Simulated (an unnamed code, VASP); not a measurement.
# Al2Ru: VASP beside the unnamed code

```
Al Ru
1.0
     0.00000    3.98416    4.38009
     2.34743    0.00000    4.38009
     2.34743    3.98416    0.00000
Al Ru
4 2
Direct
  0.07890 0.42110 0.07890
  0.42110 0.07890 0.42110
  0.17110 0.82890 0.17110
  0.82890 0.17110 0.82890
  0.75000 0.75000 0.75000
  0.50000 0.50000 0.50000
```

Change from the starting cell: volume 13.655 Å^3 an atom, stretch along a over the lengths across it, relative to the relaxed cell 1.0000.

Alike in both runs: task single point; functional LDA; k mesh 10 × 10 × 10; occupations gaussian, width 0.03 eV; no spin polarisation.

|  | VASP | unnamed code |
| --- | --- | --- |
| version | VASP 6.6.1 | unnamed code |
| potentials or method | VASP PAW LDA potentials, release 64 (Al, Ru_pv), cutoff 520 eV | scalar-relativistic, plane waves, PAW |
| valence electrons in the cell | 40 | 44 |

|  | VASP | unnamed code | unnamed code less VASP |
| --- | --- | --- | --- |
| gap on the k mesh at the Fermi level (eV) | 0.07 | 0.07 | +0.003 |
| least direct gap on the mesh (eV) | 1.22 | 1.22 | -0.002 |
| pressure (GPa) | -3.2 | -3.6 | -0.44 |
| traceless stress, the component that is largest in VASP (GPa) | 0.26 | 0.31 | +0.051 |
| rms of the force components (eV/Å) | 0.011 | 0.014 | +0.0029 |

LDA's correlation is that of Perdew and Zunger in VASP and of Perdew and Wang (1992) in the unnamed code. Atom by atom the forces differ by 0.003 eV/Å (rms over components). VASP's potentials hold 40 valence electrons a cell and the unnamed code's 44, so a difference there can come from the potentials and not from the codes.

Run times:

- unnamed code: 11 s of wall time on 4 threads of an Arm Neoverse N1, started by `dft run input.yaml --threads 4 --pin off --max-ram 8192MiB --backend cpu --events-out ev --progress --plain --runs-dir out`.

Each run was timed once on a shared host, so it is rough. A time includes anything else that the run computed. The unnamed code was a development build.
